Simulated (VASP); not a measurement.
# TiC (Fm-3m) in VASP: single point with PBEsol

Aim: the single point of TiC with PBEsol.

Program: VASP 6.6.1. These are calculated values, not measurements. Logs are shortened: lines on timing, memory, paths and dates and some standing lists are left out, and cuts for length are marked.

## (1) The cell of the first run

Symmetry: Fm-3m, No. 225, cubic system. Conventional cell: a = 4.319 Å, b = 4.319 Å, c = 4.319 Å, α = 90.00°, β = 90.00°, γ = 90.00°. Within 2.9 Å of Ti (site symmetry m-3m) lie 6 C at 2.16 Å. C (site symmetry m-3m) has 6 Ti at 2.16 Å within 2.9 Å.

## (2) Single point, PBEsol

The input, INCAR:

```
SYSTEM = TiC
PREC     = Accurate       ! precision mode
ENCUT    = 600            ! plane-wave cutoff, eV
EDIFF    = 1E-6           ! SCF threshold, eV
ISMEAR   = 0              ! smearing method
SIGMA    = 0.1            ! smearing width, eV
LREAL    = .False.        ! projectors in reciprocal space
LASPH    = .True.         ! aspherical terms in the spheres
NELM     = 120            ! most SCF steps
ALGO     = Normal         ! electronic algorithm
ISIF     = 2              ! what is computed and relaxed
LWAVE    = .False.        ! write WAVECAR
LCHARG   = .False.        ! write CHGCAR
GGA      = PS             ! functional
NBANDS   = 15             ! bands
GGA_COMPAT= .False.
```

The input, KPOINTS:

```
Automatic mesh
0
Gamma
  12 12 12
  0 0 0
```

The input, POSCAR:

```
TiC
1.0
    0.0000000000      2.1593000000      2.1593000000
    2.1593000000      0.0000000000      2.1593000000
    2.1593000000      2.1593000000      0.0000000000
Ti C
1 1
Direct
    0.0000000000      0.0000000000      0.0000000000
    0.5000000000      0.5000000000      0.5000000000
```

Potentials or basis: VASP PAW PBE potentials, release 64 (Ti_sv, C).

Launch:

```console
$ cat potpaw_PBE.64/Ti_sv/POTCAR potpaw_PBE.64/C/POTCAR > POTCAR
$ mpirun -np 1 vasp_std > vasp.out
```

OUTCAR:

```text
SYSTEM = TiC
   PREC = Accurate
   ENCUT = 600
   EDIFF = 1E-6
   ISMEAR = 0
   LREAL = .False.
   LASPH = .True.
   NELM = 120
   ISIF = 2
   GGA = PS

 ion  position               nearest neighbor table
   1  0.000  0.000  0.000-   2 2.16   2 2.16   2 2.16   2 2.16   2 2.16   2 2.16
   2  0.500  0.500  0.500-   1 2.16   1 2.16   1 2.16   1 2.16   1 2.16   1 2.16

  LATTYP: Found a face centered cubic cell.
 ALAT       =     4.3186000000

  Lattice vectors:

 A1 = (   0.0000000000,   2.1593000000,   2.1593000000)
 A2 = (   2.1593000000,   0.0000000000,   2.1593000000)
 A3 = (   2.1593000000,   2.1593000000,   0.0000000000)

Analysis of symmetry for initial positions (statically):
=====================================================================
 Subroutine PRICEL returns:
 Original cell was already a primitive cell.

 Routine SETGRP: Setting up the symmetry group for a
 face centered cubic supercell.

 Subroutine GETGRP returns: Found 48 space group operations
 (whereof 48 operations were pure point group operations)
 out of a pool of 48 trial point group operations.

The static configuration has the point symmetry O_h .

Analysis of symmetry for dynamics (positions and initial velocities):
=====================================================================
 Subroutine PRICEL returns:
 Original cell was already a primitive cell.

 Routine SETGRP: Setting up the symmetry group for a
 face centered cubic supercell.

 Subroutine GETGRP returns: Found 48 space group operations
 (whereof 48 operations were pure point group operations)
 out of a pool of 48 trial point group operations.

The dynamic configuration has the point symmetry O_h .

 Subroutine INISYM returns: Found 48 space group operations
 (whereof 48 operations are pure point group operations),
 and found     1 'primitive' translations

----------------------------------------------------------------------------------------

                                     Primitive cell

  volume of cell :      20.1358

  direct lattice vectors                    reciprocal lattice vectors
     0.000000000  2.159300000  2.159300000    -0.231556523  0.231556523  0.231556523
     2.159300000  0.000000000  2.159300000     0.231556523 -0.231556523  0.231556523
     2.159300000  2.159300000  0.000000000     0.231556523  0.231556523 -0.231556523

  length of vectors
     3.053711345  3.053711345  3.053711345     0.401067663  0.401067663  0.401067663

  position of ions in fractional coordinates (direct lattice)
     0.000000000  0.000000000  0.000000000
     0.500000000  0.500000000  0.500000000

  ion indices of the primitive-cell ions
   primitive index   ion index
                 1           1
                 2           2

----------------------------------------------------------------------------------------

 KPOINTS: Automatic mesh

Automatic generation of k-mesh.
 Grid dimensions read from file:
 generate k-points for:   12   12   12

 Generating k-lattice:

  Cartesian coordinates                     Fractional coordinates (reciprocal lattice)
    -0.019296377  0.019296377  0.019296377     0.083333333  0.000000000  0.000000000
     0.019296377 -0.019296377  0.019296377     0.000000000  0.083333333  0.000000000
     0.019296377  0.019296377 -0.019296377     0.000000000  0.000000000  0.083333333

  Length of vectors
     0.033422305  0.033422305  0.033422305

  Shift w.r.t. Gamma in fractional coordinates (k-lattice)
     0.000000000  0.000000000  0.000000000

 Subroutine IBZKPT returns following result:
 ===========================================

 Found     72 irreducible k-points:

 Following reciprocal coordinates:
            Coordinates               Weight
  0.000000  0.000000  0.000000      1.000000
  0.083333  0.000000  0.000000      8.000000
  0.166667  0.000000  0.000000      8.000000
  0.250000  0.000000  0.000000      8.000000
  0.333333  0.000000  0.000000      8.000000
  0.416667  0.000000  0.000000      8.000000
[... 16 lines left out ...]
  0.500000  0.166667  0.000000     24.000000
 -0.416667  0.166667  0.000000     24.000000
 [... further k-points ...]
   k-points           NKPTS =     72   k-points in BZ     NKDIM =     72   number of bands    NBANDS=     15
   number of dos      NEDOS =    301   number of ions     NIONS =      2
   total plane-waves  NPLWV =  13824
   dimension x,y,z NGX =    24 NGY =   24 NGZ =   24
   dimension x,y,z NGXF=    48 NGYF=   48 NGZF=   48
   ions per type =               1   1
   NGX,Y,Z   is equivalent  to a cutoff of  13.07, 13.07, 13.07 a.u.
   NGXF,Y,Z  is equivalent  to a cutoff of  26.13, 26.13, 26.13 a.u.
 SYSTEM =  TiC
   PREC   = accura    normal or accurate (medium, high low for compatibility)
   ISTART =      0    job   : 0-new  1-cont  2-samecut
   ICHARG =      2    charge: 1-file 2-atom 10-const
   ISPIN  =      1    spin polarized calculation?
   LNONCOLLINEAR =      F non collinear calculations
   LSORBIT =      F    spin-orbit coupling
   LASPH  =      T    aspherical Exc in radial PAW
   ENCUT  =  600.0 eV  44.10 Ry    6.64 a.u.   6.10  6.10  6.10*2*pi/ulx,y,z
   NELM   =    120;   NELMIN=  2; NELMDL= -5     # of ELM steps
   EDIFF  = 0.1E-05   stopping-criterion for ELM
   LREAL  =      F    real-space projection
   EDIFFG = 0.1E-04   stopping-criterion for IOM
   NSW    =      0    number of steps for IOM
   IBRION =     -1    ionic relax: 0-MD 1-quasi-New 2-CG
   NFREE  =      0    steps in history (QN), initial steepest desc. (CG)
   ISIF   =      2    stress and relaxation
   ISYM   =      2    0-nonsym 1-usesym 2-fastsym
   POTIM  = 0.5000    time-step for ionic-motion
   TEBEG  =    0.0;   TEEND  =   0.0 temperature during run
   PSTRESS=    0.0 pullay stress
   NELECT =      16.0000    total number of electrons
   NUPDOWN=      -1.0000    fix difference up-down
   EMIN   =  10.00;   EMAX   =-10.00  energy-range for DOS
   EFERMI =   0.00;   METHOD = LEGACY
   ISMEAR =     0;   SIGMA  =   0.10  broadening in eV -4-tet -1-fermi 0-gaus
   EFERMI_NEDOS =   21; number of points for ismear=-14 and -15
   IALGO  =     38    algorithm
   IMIX   =      4    mixing-type and parameters
     AMIX     =   0.40;   BMIX     =  1.00
     AMIX_MAG =   1.60;   BMIX_MAG =  1.00
  volume/ion in A,a.u.               =      10.07        67.94
  Fermi-wavevector in a.u.,A,eV,Ry     =   1.516323  2.865436 31.283015  2.299237
  Thomas-Fermi vector in A             =   2.625728
   LORBIT       =      0    0 simple, 1 ext, 2 COOP (PROOUT), +10 PAW based schemes
   GGA     = PS    functional components
   LHFCALC =     F    Hartree Fock is set to
   AEXX    =    0.0000 exact exchange contribution
   IVDW    =     0    specifies the selected vdW correction
   LEPSILON=     F    determine dielectric tensor
   LRPA    =     F    only Hartree local field effects (RPA)
 non-spin polarized calculation
 Gauss-broadening in eV      SIGMA  =   0.10
  energy-cutoff  :      600.00
  volume of cell :       20.14
 maximum number of plane-waves:       692
   NGX = 13   NGY = 13   NGZ = 13

 number of electron      16.0000002 magnetization

 Free energy of the ion-electron system (eV)
  ---------------------------------------------------
  ext. energy  EPLUGINS =         0.00000000
  ---------------------------------------------------
  free energy    TOTEN  =       -19.79915370 eV

  energy without entropy =      -19.79770731  energy(sigma->0) =      -19.79843050

 E-fermi :   9.4396     XC(G=0): -12.9063

 val. band max:        9.3901122003   @ k =   0.5000   0.5000   0.0000
 cond. band min:       9.5089223843   @ k =   0.4167   0.3333   0.0000
 fundamental gap:      0.1188101840
 Fermi energy:         9.4395854882

 k-point     1 :       0.0000    0.0000    0.0000
  band No.  band energies     occupation
      1     -46.8987      2.00000
      2     -23.0211      2.00000
      3     -23.0211      2.00000
      4     -23.0211      2.00000
      5      -3.0025      2.00000
      6      10.0724      0.00000
      7      10.0724      0.00000
      8      10.0724      0.00000
      9      11.1214      0.00000
     10      11.1214      0.00000
     11      11.1214      0.00000
     12      11.1504      0.00000
     13      11.1504      0.00000
     14      20.0139      0.00000
     15      23.3682      0.00000

 k-point     2 :       0.0833    0.0000    0.0000
  band No.  band energies     occupation
      1     -46.8936      2.00000
      2     -23.0576      2.00000
      3     -23.0245      2.00000
      4     -23.0245      2.00000
      5      -2.8431      2.00000
      6       9.3685      1.68513
      7       9.6542      0.00241
      8       9.6542      0.00241
      9      10.4114      0.00000
     10      10.4114      0.00000
     11      11.4675      0.00000
     12      12.5116      0.00000
     13      12.5116      0.00000
     14      20.2863      0.00000
     15      23.4403      0.00000

 k-point     3 :       0.1667    0.0000    0.0000
  band No.  band energies     occupation
      1     -46.8793      2.00000
      2     -23.1562      2.00000
      3     -23.0338      2.00000
      4     -23.0338      2.00000
      5      -2.3820      2.00000
      6       8.0767      2.00000
      7       8.5986      2.00000
      8       8.5986      2.00000
      9      10.6849      0.00000
     10      10.6849      0.00000
     11      11.8755      0.00000
     12      13.9552      0.00000
     13      13.9552      0.00000
     14      20.7937      0.00000
     15      23.4676      0.00000

 k-point     4 :       0.2500    0.0000    0.0000
  band No.  band energies     occupation
      1     -46.8599      2.00000
      2     -23.2885      2.00000
      3     -23.0464      2.00000
      4     -23.0464      2.00000
      5      -1.6702      2.00000
      6       6.6427      2.00000
      7       7.6965      2.00000
      8       7.6965      2.00000
      9      11.1745      0.00000
     10      11.1745      0.00000
     11      12.2655      0.00000
     12      15.3406      0.00000
     13      15.3406      0.00000
     14      20.5544      0.00000
     15      23.8412      0.00000
[... 307 lines left out ...]
 k-point    22 :       0.4167    0.1667    0.0000
  band No.  band energies     occupation
      1     -46.8243      2.00000
      2     -23.4306      2.00000
      3     -23.1232      2.00000
      4     -23.1070      2.00000
      5      -0.4189      2.00000
      6       4.9495      2.00000
      7       6.7155      2.00000
      8       7.4152      2.00000
      9      10.9373      0.00000
     10      12.3964      0.00000
     11      13.2569      0.00000
     12      15.3242      0.00000
     13      16.7295      0.00000
     14      20.6243      0.00000
     15      24.4706      0.00000

 k-point    23 :       0.5000    0.1667    0.0000
  band No.  band energies     occupation
      1     -46.8143      2.00000
      2     -23.4867      2.00000
      3     -23.1486      2.00000
      4     -23.1035      2.00000
      5       0.1733      2.00000
      6       4.3054      2.00000
      7       6.4270      2.00000
      8       6.9606      2.00000
      9      11.6114      0.00000
     10      12.4829      0.00000
     11      13.3510      0.00000
     12      16.3145      0.00000
     13      16.6225      0.00000
     14      19.8375      0.00000
     15      23.9764      0.00000

 k-point    24 :      -0.4167    0.1667    0.0000
  band No.  band energies     occupation
      1     -46.8130      2.00000
      2     -23.4919      2.00000
      3     -23.1666      2.00000
      4     -23.0908      2.00000
      5       0.3333      2.00000
      6       4.1240      2.00000
      7       6.4387      2.00000
      8       6.7285      2.00000
      9      12.1685      0.00000
     10      12.2346      0.00000
     11      13.3122      0.00000
     12      16.1493      0.00000
     13      17.1418      0.00000
     14      19.4807      0.00000
     15      23.7281      0.00000

 [... further k-points ...]

------------------------ aborting loop because EDIFF is reached ----------------------------------------

  FORCE on cell =-STRESS in cart. coord.  units (eV):
  Direction    XX          YY          ZZ          XY          YZ          ZX
  --------------------------------------------------------------------------------------
  -------------------------------------------------------------------------------------
  Total       -0.5515514     -0.5515514     -0.5515514      0.0000000      0.0000000      0.0000000
  in kB      -43.8861618    -43.8861618    -43.8861618      0.0000000      0.0000000      0.0000000
  external PRESSURE =     -43.8861618 kB  Pullay stress =       0.0000000 kB

 VOLUME and BASIS-vectors are now :
 -----------------------------------------------------------------------------
  energy-cutoff  :      600.00
  volume of cell :       20.14
      direct lattice vectors                 reciprocal lattice vectors
     0.000000000  2.159300000  2.159300000    -0.231556523  0.231556523  0.231556523
     2.159300000  0.000000000  2.159300000     0.231556523 -0.231556523  0.231556523
     2.159300000  2.159300000  0.000000000     0.231556523  0.231556523 -0.231556523

 POSITION                                       TOTAL-FORCE (eV/Angst)
 -----------------------------------------------------------------------------------
      0.00000      0.00000      0.00000        -0.000000      0.000000     -0.000000
      2.15930      2.15930      2.15930         0.000000     -0.000000      0.000000
 -----------------------------------------------------------------------------------
    total drift:                                0.000000     -0.000000     -0.000000

  FREE ENERGIE OF THE ION-ELECTRON SYSTEM (eV)
  ---------------------------------------------------
  free  energy   TOTEN  =       -19.7991536956 eV

  energy  without entropy=      -19.7977073116  energy(sigma->0) =      -19.79843050
```

Run time: 19 s. Hardware: 1 thread of Intel Xeon 8481C, shared host; peak memory 0.15 GiB.

What came out:

```
Free energy            : -19.7992 eV
Pressure               : -4.4 GPa
Band gap on the k mesh : zero (bands 8 and 9 overlap by 1.07 eV)
```

Levels at points of the mesh, in eV from the Fermi level:
| k point | band 4 | band 5 | band 6 | band 7 | band 8 | band 9 | band 10 | band 11 | band 12 | band 13 |
| --- | --- | --- | --- | --- | --- | --- | --- | --- | --- | --- |
| (0.00, 0.00, 0.00) | -32.46 | -12.44 | 0.63 | 0.63 | 0.63 | 1.68 | 1.68 | 1.68 | 1.71 | 1.71 |
| (0.50, 0.00, 0.00) | -32.51 | -8.88 | -5.95 | -2.96 | -2.96 | 2.92 | 2.92 | 4.12 | 8.17 | 8.27 |
| (0.50, 0.50, 0.00) | -32.64 | -10.13 | -3.48 | -1.73 | -0.05 | -0.05 | 2.73 | 3.53 | 3.53 | 5.91 |

Caveat: the cell stands under tension; the PAW data sets were made with another functional, which shifts forces and pressure a little.

The gap in the log of VASP goes by the Fermi energy; the results here count the filled bands.